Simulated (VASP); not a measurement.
Here is a VASP 6.6.1 calculation.

The input INCAR:

```
PREC = Accurate ; ENCUT = 520
EDIFF = 1E-6 ; ISMEAR = 1
SIGMA = 0.1 ; LREAL = False
LASPH = True ; NELM = 80
ALGO = Normal ; ISIF = 2
LWAVE = False ; LCHARG = True
GGA = CA ; LELF = True
LVHAR = True ; NBANDS = 49
```

KPOINTS

```
regular mesh
0
Gamma
  5 5 5
```

POSCAR

```
BaRh2
1.0
    0.0000000000      3.9574050000      3.9574050000
    3.9574050000      0.0000000000      3.9574050000
    3.9574050000      3.9574050000      0.0000000000
Ba Rh
2 4
Direct
    0.5000000000      0.5000000000      0.5000000000
    0.7500000000      0.7500000000      0.7500000000
    0.1250000000      0.1250000000      0.6250000000
    0.1250000000      0.6250000000      0.1250000000
    0.1250000000      0.1250000000      0.1250000000
    0.6275269084      0.1224730916      0.1275269084
```

Potentials or basis: VASP PAW LDA potentials, release 64 (Ba_sv, Rh_pv).

Run with:

```bash
$ cat potpaw_LDA.64/Ba_sv/POTCAR potpaw_LDA.64/Rh_pv/POTCAR > POTCAR
$ mpirun -np 1 vasp_std > vasp.out
```

Task: Estimate the largest force.

Result: 0.051 eV/Å.

Task: What does it give for the pressure?

Result: -7.0 GPa.

Task: Predict the band gap on the k mesh.

Result: Zero (bands 40 and 41 overlap by 0.72 eV).

Forces in eV/Å, atoms in the order of the input:
```
Ba   0.010  0.017 -0.010
Ba   0.010  0.018 -0.010
Rh  -0.019 -0.007  0.019
Rh  -0.013  0.011 -0.019
Rh   0.019  0.011  0.013
Rh  -0.006 -0.050  0.006
```

Caveat: the cell stands under tension; spin-orbit coupling is left out, which moves the levels of the heavy elements.

The LDA single point behind this (6 atoms in its input) took 6.2 min (wall time) on one MPI rank of AMD EPYC 7R13. The host was shared, so the time is rough.
